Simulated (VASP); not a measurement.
# Pt in VASP: a series of runs

The runs below take Pt through single point, with LDA.

Program: VASP 6.6.1. These are calculated values, not measurements. Logs are shortened: lines on timing, memory, paths and dates and some standing lists are left out, and cuts for length are marked.

### Step 1. The cell of the first run

It takes space group Cmcm (No. 63, orthorhombic). Conventional cell: a = 2.708 Å, b = 4.691 Å, c = 4.677 Å, α = 90.00°, β = 90.00°, γ = 90.00°. Within 3.7 Å of Pt (site symmetry m2m) lie 14 Pt at 2.71 to 3.70 Å.

### Step 2. Single point, LDA (atoms displaced along a vibrational mode)

Input file INCAR:

```
SYSTEM = Pt
PREC = Accurate
ENCUT = 520
EDIFF = 1E-7
ISMEAR = 0
SIGMA = 0.15
LREAL = .False.
LASPH = .True.
NELM = 80
ALGO = Fast
ISIF = 2
LWAVE = .False.
LCHARG = .True.
GGA = CA
LELF = .True.
LVHAR = .True.
NBANDS = 28
```

Input file KPOINTS:

```
regular mesh
0
Gamma
  18 18 6
  0 0 0
```

Input file POSCAR:

```
Pt
1.0
    2.7082945870      0.0000000000      0.0000000000
   -1.3541472935      2.3454519133      0.0000000000
    0.0000000000      0.0000000000      9.3530207388
Pt
4
Direct
    0.6943798761      0.3887597521      0.3750000000
    0.6943798761      0.3887597521      0.8750000000
    0.3056201239      0.6112402479      0.1250000000
    0.3056201239      0.6112402479      0.6250000000
```

Potentials or basis: VASP PAW LDA potentials, release 64 (Pt).

On the command line:

```
> cat potpaw_LDA.64/Pt/POTCAR > POTCAR
> mpirun -np 1 vasp_std > vasp.out
```

OUTCAR:

```text
SYSTEM = Pt
   PREC = Accurate
   ENCUT = 520
   EDIFF = 1E-7
   ISMEAR = 0
   LREAL = .False.
   LASPH = .True.
   NELM = 80
   ISIF = 2
   GGA = CA

 ion  position               nearest neighbor table
   1  0.694  0.389  0.375-   3 2.75   4 2.75   3 2.75   4 2.75   3 2.97   4 2.97
   2  0.694  0.389  0.875-   3 2.75   4 2.75   3 2.75   4 2.75   3 2.97   4 2.97
   3  0.306  0.611  0.125-   1 2.75   2 2.75   1 2.75   2 2.75   1 2.97   2 2.97
   4  0.306  0.611  0.625-   1 2.75   2 2.75   1 2.75   2 2.75   1 2.97   2 2.97

  LATTYP: Found a hexagonal cell.
 ALAT       =     2.7082945870
 C/A-ratio  =     3.4534724486

  Lattice vectors:

 A1 = (   2.7082945870,   0.0000000000,   0.0000000000)
 A2 = (  -1.3541472935,   2.3454519133,   0.0000000000)
 A3 = (   0.0000000000,   0.0000000000,   9.3530207388)

Analysis of symmetry for initial positions (statically):
=====================================================================
 Subroutine PRICEL returns following result:

  LATTYP: Found a hexagonal cell.
 ALAT       =     2.7082945870
 C/A-ratio  =     1.7267362243

  Lattice vectors:

 A1 = (   2.7082945870,   0.0000000000,   0.0000000000)
 A2 = (  -1.3541472935,   2.3454519133,   0.0000000000)
 A3 = (   0.0000000000,   0.0000000000,   4.6765103694)

   2 primitive cells build up your supercell.

 Routine SETGRP: Setting up the symmetry group for a
 hexagonal supercell.

 Subroutine GETGRP returns: Found  8 space group operations
 (whereof  4 operations were pure point group operations)
 out of a pool of 24 trial point group operations.

The static configuration has the point symmetry C_2h.
 The point group associated with its full space group is D_2h.

Analysis of symmetry for dynamics (positions and initial velocities):
=====================================================================
 Subroutine PRICEL returns following result:

  LATTYP: Found a hexagonal cell.
 ALAT       =     2.7082945870
 C/A-ratio  =     1.7267362243

  Lattice vectors:

 A1 = (   2.7082945870,   0.0000000000,   0.0000000000)
 A2 = (  -1.3541472935,   2.3454519133,   0.0000000000)
 A3 = (   0.0000000000,   0.0000000000,   4.6765103694)

   2 primitive cells build up your supercell.

 Routine SETGRP: Setting up the symmetry group for a
 hexagonal supercell.

 Subroutine GETGRP returns: Found  8 space group operations
 (whereof  4 operations were pure point group operations)
 out of a pool of 24 trial point group operations.

The dynamic configuration has the point symmetry C_2h.
 The point group associated with its full space group is D_2h.

 Subroutine INISYM returns: Found  8 space group operations
 (whereof  4 operations are pure point group operations),
 and found     2 'primitive' translations

----------------------------------------------------------------------------------------

                                     Primitive cell

  volume of cell :      29.7060

  direct lattice vectors                    reciprocal lattice vectors
     2.708294587  0.000000000  0.000000000     0.369236052  0.213178534  0.000000000
    -1.354147294  2.345451913  0.000000000     0.000000000  0.426357068  0.000000000
     0.000000000  0.000000000  4.676510369     0.000000000  0.000000000  0.213834659

  length of vectors
     2.708294587  2.708294587  4.676510369     0.426357068  0.426357068  0.213834659

  position of ions in fractional coordinates (direct lattice)
     0.694379876  0.388759752  0.750000000
     0.305620124  0.611240248  0.250000000

  ion indices of the primitive-cell ions
   primitive index   ion index
                 1           1
                 2           3

----------------------------------------------------------------------------------------

 KPOINTS: regular mesh

Automatic generation of k-mesh.
 Grid dimensions read from file:
 generate k-points for:   18   18    6

 Generating k-lattice:

  Cartesian coordinates                     Fractional coordinates (reciprocal lattice)
     0.020513114  0.011843252  0.000000000     0.055555556  0.000000000  0.000000000
     0.000000000  0.023686504  0.000000000     0.000000000  0.055555556  0.000000000
     0.000000000  0.000000000  0.017819555     0.000000000  0.000000000  0.166666667

  Length of vectors
     0.023686504  0.023686504  0.017819555

  Shift w.r.t. Gamma in fractional coordinates (k-lattice)
     0.000000000  0.000000000  0.000000000

 Subroutine IBZKPT returns following result:
 ===========================================

 Found    364 irreducible k-points:

 Following reciprocal coordinates:
            Coordinates               Weight
  0.000000  0.000000  0.000000      1.000000
  0.055556  0.000000  0.000000      4.000000
  0.000000  0.055556  0.000000      2.000000
  0.111111  0.000000  0.000000      4.000000
  0.000000  0.111111  0.000000      2.000000
  0.166667 -0.000000  0.000000      4.000000
[... 16 lines left out ...]
 -0.055556  0.166667  0.000000      4.000000
 -0.166667  0.111111  0.000000      4.000000
 [... further k-points ...]
   k-points           NKPTS =    364   k-points in BZ     NKDIM =    364   number of bands    NBANDS=     28
   number of dos      NEDOS =    301   number of ions     NIONS =      4
   total plane-waves  NPLWV =  28000
   dimension x,y,z NGX =    20 NGY =   20 NGZ =   70
   dimension x,y,z NGXF=    40 NGYF=   40 NGZF=  140
   ions per type =               4
   NGX,Y,Z   is equivalent  to a cutoff of  12.28, 12.28, 12.44 a.u.
   NGXF,Y,Z  is equivalent  to a cutoff of  24.55, 24.55, 24.88 a.u.
 SYSTEM =  Pt
   PREC   = accura    normal or accurate (medium, high low for compatibility)
   ISTART =      0    job   : 0-new  1-cont  2-samecut
   ICHARG =      2    charge: 1-file 2-atom 10-const
   ISPIN  =      1    spin polarized calculation?
   LNONCOLLINEAR =      F non collinear calculations
   LSORBIT =      F    spin-orbit coupling
   LASPH  =      T    aspherical Exc in radial PAW
   ENCUT  =  520.0 eV  38.22 Ry    6.18 a.u.   5.04  5.04 17.39*2*pi/ulx,y,z
   NELM   =     80;   NELMIN=  2; NELMDL= -5     # of ELM steps
   EDIFF  = 0.1E-06   stopping-criterion for ELM
   LREAL  =      F    real-space projection
   EDIFFG = 0.1E-05   stopping-criterion for IOM
   NSW    =      0    number of steps for IOM
   IBRION =     -1    ionic relax: 0-MD 1-quasi-New 2-CG
   NFREE  =      0    steps in history (QN), initial steepest desc. (CG)
   ISIF   =      2    stress and relaxation
   ISYM   =      2    0-nonsym 1-usesym 2-fastsym
   POTIM  = 0.5000    time-step for ionic-motion
   TEBEG  =    0.0;   TEEND  =   0.0 temperature during run
   PSTRESS=    0.0 pullay stress
   NELECT =      40.0000    total number of electrons
   NUPDOWN=      -1.0000    fix difference up-down
   EMIN   =  10.00;   EMAX   =-10.00  energy-range for DOS
   EFERMI =   0.00;   METHOD = LEGACY
   ISMEAR =     0;   SIGMA  =   0.15  broadening in eV -4-tet -1-fermi 0-gaus
   EFERMI_NEDOS =   21; number of points for ismear=-14 and -15
   IALGO  =     68    algorithm
   IMIX   =      4    mixing-type and parameters
     AMIX     =   0.40;   BMIX     =  1.00
     AMIX_MAG =   1.60;   BMIX_MAG =  1.00
  volume/ion in A,a.u.               =      14.85       100.23
  Fermi-wavevector in a.u.,A,eV,Ry     =   1.434840  2.711454 28.011198  2.058765
  Thomas-Fermi vector in A             =   2.554204
   LORBIT       =      0    0 simple, 1 ext, 2 COOP (PROOUT), +10 PAW based schemes
   GGA     = CA    functional components
   LHFCALC =     F    Hartree Fock is set to
   AEXX    =    0.0000 exact exchange contribution
   IVDW    =     0    specifies the selected vdW correction
   LEPSILON=     F    determine dielectric tensor
   LRPA    =     F    only Hartree local field effects (RPA)
 non-spin polarized calculation
 RMM-DIIS sequential band-by-band and
 Gauss-broadening in eV      SIGMA  =   0.15
  energy-cutoff  :      520.00
  volume of cell :       59.41
 maximum number of plane-waves:      1629
   NGX = 11   NGY = 11   NGZ = 35

 number of electron      40.0000001 magnetization

 Free energy of the ion-electron system (eV)
  ---------------------------------------------------
  ext. energy  EPLUGINS =         0.00000000
  ---------------------------------------------------
  free energy    TOTEN  =       -29.83587017 eV

  energy without entropy =      -29.77126583  energy(sigma->0) =      -29.80356800

 E-fermi :  11.4199     XC(G=0): -13.7697

 val. band max:       11.4187054165   @ k =   0.0000   0.2222   0.3333
 cond. band min:      11.4200953143   @ k =   0.3333   0.0556   0.1667
 fundamental gap:      0.0013898978
 Fermi energy:        11.4199295255

 k-point     1 :       0.0000    0.0000    0.0000
  band No.  band energies     occupation
      1       1.0202      2.00000
      2       2.8574      2.00000
      3       2.8574      2.00000
      4       3.7257      2.00000
      5       6.8191      2.00000
      6       6.9919      2.00000
[... 20 lines left out ...]
     27      23.8262      0.00000
     28      26.3147      0.00000

 k-point     2 :       0.0556    0.0000    0.0000
  band No.  band energies     occupation
      1       1.1398      2.00000
      2       2.9754      2.00000
      3       2.9754      2.00000
      4       3.8401      2.00000
      5       6.8317      2.00000
      6       6.9089      2.00000
[... 20 lines left out ...]
     27      23.8921      0.00000
     28      26.4844      0.00000

 k-point     3 :       0.0000    0.0556    0.0000
  band No.  band energies     occupation
      1       1.1371      2.00000
      2       2.9718      2.00000
      3       2.9718      2.00000
      4       3.8284      2.00000
      5       6.8388      2.00000
      6       6.9535      2.00000
[... 20 lines left out ...]
     27      23.9209      0.00000
     28      26.5403      0.00000

 k-point     4 :       0.1111    0.0000    0.0000
  band No.  band energies     occupation
      1       1.4900      2.00000
      2       3.3109      2.00000
      3       3.3109      2.00000
      4       4.1660      2.00000
      5       6.7019      2.00000
      6       6.7019      2.00000
[... 578 lines left out ...]
     27      24.2438      0.00000
     28      27.0505      0.00000

 k-point    23 :      -0.0556    0.1667    0.0000
  band No.  band energies     occupation
      1       1.8069      2.00000
      2       3.6010      2.00000
      3       3.6010      2.00000
      4       4.3836      2.00000
      5       6.6975      2.00000
      6       6.6975      2.00000
[... 20 lines left out ...]
     27      24.3670      0.00000
     28      27.3473      0.00000

 k-point    24 :      -0.1667    0.1111    0.0000
  band No.  band energies     occupation
      1       1.8321      2.00000
      2       3.6272      2.00000
      3       3.6272      2.00000
      4       4.4839      2.00000
      5       6.4892      2.00000
      6       6.4892      2.00000
[... 20 lines left out ...]
     27      24.1534      0.00000
     28      26.9083      0.00000

 [... further k-points ...]
[... 5 lines left out ...]
  --------------------------------------------------------------------------------------
  -------------------------------------------------------------------------------------
  Total        0.3867353      0.4343589      0.5325582      0.0000000     -0.0000000      0.0000000
  in kB       10.4291784     11.7134533     14.3616160      0.0000000     -0.0000000      0.0000000
  external PRESSURE =      12.1680826 kB  Pullay stress =       0.0000000 kB

 VOLUME and BASIS-vectors are now :
 -----------------------------------------------------------------------------
  energy-cutoff  :      520.00
  volume of cell :       59.41
      direct lattice vectors                 reciprocal lattice vectors
     2.708294587  0.000000000  0.000000000     0.369236052  0.213178534  0.000000000
    -1.354147294  2.345451913  0.000000000     0.000000000  0.426357068  0.000000000
     0.000000000  0.000000000  9.353020739     0.000000000  0.000000000  0.106917329

 POSITION                                       TOTAL-FORCE (eV/Angst)
 -----------------------------------------------------------------------------------
      1.35415      0.91182      3.50738        -0.000000      0.149577      0.000000
      1.35415      0.91182      8.18389        -0.000000      0.149577      0.000000
     -0.00000      1.43363      1.16913         0.000000     -0.149577      0.000000
     -0.00000      1.43363      5.84564         0.000000     -0.149577     -0.000000
 -----------------------------------------------------------------------------------
    total drift:                                0.000000     -0.000000      0.000000

  FREE ENERGIE OF THE ION-ELECTRON SYSTEM (eV)
  ---------------------------------------------------
  free  energy   TOTEN  =       -29.8358701737 eV

  energy  without entropy=      -29.7712658271  energy(sigma->0) =      -29.80356800
```

Run time: 14 min. Hardware: 1 thread of AMD EPYC 7R43 (Zen 3), shared host; peak memory 0.46 GiB.

Results:

```yaml
Free_energy: -29.8359 eV
Pressure: 1.2 GPa
Largest_force: 0.150 eV/Å
Band_gap_on_the_k_mesh: zero (bands 20 and 21 overlap by 1.50 eV)
```

Forces in eV/Å, atoms in the order of the input:
```
Pt   0.000  0.150  0.000
Pt   0.000  0.150  0.000
Pt   0.000 -0.150  0.000
Pt   0.000 -0.150  0.000
```

Levels at points of the mesh, in eV from the Fermi level:
```
           k point  band 17  band 18  band 19  band 20  band 21  band 22  band 23  band 24
(0.00, 0.00, 0.00)    -1.35    -1.12    -1.12    -0.97    -0.86    -0.79    -0.79     0.24
(0.50, 0.00, 0.00)     0.27     0.43     0.43     0.57     1.29     1.29     2.68     3.64
(0.00, 0.50, 0.00)     0.39     0.45     0.45     0.45     1.72     2.46     2.46     4.47
(0.00, 0.00, 0.50)    -2.13    -2.13    -1.10    -1.10    -0.78    -0.78    -0.16    -0.16
(0.50, 0.00, 0.50)     0.32     0.32     0.53     0.53     1.75     1.75     3.08     3.08
(0.00, 0.50, 0.50)     0.41     0.41     0.48     0.48     0.60     0.60     4.01     4.01
```

Caveat: the cell differs from its parent crystal (atoms displaced along a vibrational mode); spin-orbit coupling is left out, which moves the levels of the heavy elements.

### Step 3. Single point, LDA (atoms displaced along several vibrational modes)

Input file INCAR:

```
PREC = Accurate ; ENCUT = 520
EDIFF = 1E-6 ; ISMEAR = 0
SIGMA = 0.15 ; LREAL = F
LASPH = T ; NELM = 100
ALGO = Fast ; ISIF = 2
LWAVE = F ; LCHARG = F
NBANDS = 28
```

Input file KPOINTS:

```
Automatic mesh
0
Gamma
  18 18 6
```

Input file POSCAR:

```
Pt
1.0
    2.7082945870      0.0000000000      0.0000000000
   -1.3541472935      2.3454519133      0.0000000000
    0.0000000000      0.0000000000      9.3530207388
Pt
4
Direct
    0.6227234754      0.3222480496      0.3750000000
    0.6227234754      0.3222480496      0.8750000000
    0.3772765246      0.6777519504      0.1250000000
    0.3772765246      0.6777519504      0.6250000000
```

Potentials or basis: VASP PAW LDA potentials, release 64 (Pt).

On the command line:

```
> cat potpaw_LDA.64/Pt/POTCAR > POTCAR
> mpirun -np 1 vasp_std > vasp.out
```

Run time: 22 min. Hardware: 1 thread of Intel Xeon 8259CL, shared host; peak memory 0.79 GiB.

The run converged. Its results:

```yaml
Free_energy: -29.8160 eV
Pressure: 1.2 GPa
Largest_force: 0.138 eV/Å
Band_gap_on_the_k_mesh: zero (bands 20 and 21 overlap by 1.49 eV)
```

Forces on the atoms (eV/Å):
```
Pt  -0.046 -0.130  0.000
Pt  -0.046 -0.130  0.000
Pt   0.046  0.130  0.000
Pt   0.046  0.130  0.000
```

Stress tensor (GPa, compression positive):
```
 1.52 -0.39  0.00
-0.39  0.66  0.00
 0.00  0.00  1.46
```

Levels at points of the mesh, in eV from the Fermi level:
```
           k point  band 17  band 18  band 19  band 20  band 21  band 22  band 23  band 24
(0.00, 0.00, 0.00)    -1.48    -1.07    -1.07    -0.97    -0.78    -0.78    -0.74     0.15
(0.50, 0.00, 0.00)     0.42     0.42     0.45     0.45     1.86     2.30     2.30     4.36
(0.00, 0.50, 0.00)     0.30     0.43     0.43     0.54     1.53     1.53     2.50     3.82
(0.50, 0.50, 0.00)     0.25     0.43     0.43     0.60     1.21     1.21     2.74     3.59
(0.00, 0.00, 0.50)    -2.02    -2.02    -1.19    -1.19    -0.68    -0.68    -0.19    -0.19
(0.50, 0.00, 0.50)     0.43     0.43     0.45     0.45     0.73     0.73     3.88     3.88
(0.00, 0.50, 0.50)     0.35     0.35     0.51     0.51     1.51     1.51     3.27     3.27
(0.50, 0.50, 0.50)     0.31     0.31     0.55     0.55     1.81     1.81     3.02     3.02
```

Caveat: the cell differs from its parent crystal (atoms displaced along several vibrational modes); spin-orbit coupling is left out, which moves the levels of the heavy elements.

(Part 1 of 2 ends here.)
